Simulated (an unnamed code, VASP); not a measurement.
As: VASP beside the unnamed code

The input POSCAR:

```
As
1.0
    5.2705306221      0.0000000000      0.0000000000
    0.0000000000      5.2705306221      0.0000000000
    0.0000000000      0.0000000000      5.2705306221
As
8
Direct
    0.0000000000      0.0000000000      0.0000000000
    0.5000000000      0.5000000000      0.5000000000
    0.2500000000      0.0000000000      0.5000000000
    0.7500000000      0.0000000000      0.5000000000
    0.5000000000      0.2500000000      0.0000000000
    0.5000000000      0.7500000000      0.0000000000
    0.0000000000      0.5000000000      0.2500000000
    0.0000000000      0.5000000000      0.7500000000
```

INCAR.step1

```
ALGO     = Normal         # electronic algorithm
EDIFF    = 1E-4           # SCF threshold, eV
ENCUT    = 600            # plane-wave cutoff, eV
GGA      = PE             # functional
ISMEAR   = -1             # smearing method
LASPH    = T              # aspherical terms in the spheres
LCHARG   = F              # write CHGCAR
LREAL    = F              # projectors in reciprocal space
LWAVE    = T              # write WAVECAR
NELM     = 80             # most SCF steps
PREC     = Accurate       # precision mode
SIGMA    = 0.1            # smearing width, eV
```

The input INCAR.step2:

```
ALGO     = Normal         # electronic algorithm
EDIFF    = 1E-6           # SCF threshold, eV
EDIFFG   = -0.01          # ionic threshold
ENCUT    = 600            # plane-wave cutoff, eV
IBRION   = 2              # ionic algorithm
ISIF     = 3              # what is computed and relaxed
ISMEAR   = -1             # smearing method
ISTART   = 1            
LASPH    = T              # aspherical terms in the spheres
LCHARG   = F              # write CHGCAR
LMIXTAU  = T            
LREAL    = F              # projectors in reciprocal space
LWAVE    = F              # write WAVECAR
METAGGA  = R2SCAN         # meta-GGA
NELM     = 80             # most SCF steps
NSW      = 80             # ionic steps
PREC     = Accurate       # precision mode
SIGMA    = 0.1            # smearing width, eV
```

File KPOINTS:

```
k-points
0
Gamma
  5 5 5
```

Input for the unnamed code:

```yaml
crystal:
  lattice:
    - [5.2705306221, 0.0, 0.0]
    - [0.0, 5.2705306221, 0.0]
    - [0.0, 0.0, 5.2705306221]
  atoms:
    - { symbol: As, position: [0.0, 0.0, 0.0] }
    - { symbol: As, position: [0.5, 0.5, 0.5] }
    - { symbol: As, position: [0.25, 0.0, 0.5] }
    - { symbol: As, position: [0.75, 0.0, 0.5] }
    - { symbol: As, position: [0.5, 0.25, 0.0] }
    - { symbol: As, position: [0.5, 0.75, 0.0] }
    - { symbol: As, position: [0.0, 0.5, 0.25] }
    - { symbol: As, position: [0.0, 0.5, 0.75] }
hamiltonian:
  xc: r2scan
  pseudopotentials:
    kind: paw
    paw:
      As: "pseudopotentials/As.paw"
basis:
  ecutwfc: 500
  fft_grid_basis: typed
kpoints:
  mp_grid: { grid: [5, 5, 5], shift: [0, 0, 0] }
magnetization:
  spin_polarized: false
scf:
  occupations: { method: fermi_dirac, width: 0.1 }
relax:
  max_steps: 60
  f_tol: 0.01
  cell: {}
```

Alike in both runs: task relaxation of cell and atoms; functional r2SCAN; k mesh 5 × 5 × 5; occupations fermi-dirac, width 0.1 eV; no spin polarisation.

|  | VASP | unnamed code |
| --- | --- | --- |
| version | VASP 6.6.1 | unnamed code |
| potentials or method | VASP PAW PBE potentials, release 64 (As) | plane waves (500 eV) with PAW, scalar-relativistic |
| plane-wave cutoff (eV) | 600 | 500 |
| valence electrons in the cell | 40 | 120 |

```tsv
	VASP	unnamed code	unnamed code less VASP
relaxed volume (Å³/atom)	19.46	19.49	+0.031
relaxed length of the cell vector where the two differ most in proportion (Å)	5.379	5.382	+0.0028
```

VASP's potentials were made for PBE, not for r2SCAN. VASP's potentials hold 40 valence electrons a cell and the unnamed code's 120, so a difference there can come from the potentials and not from the codes.
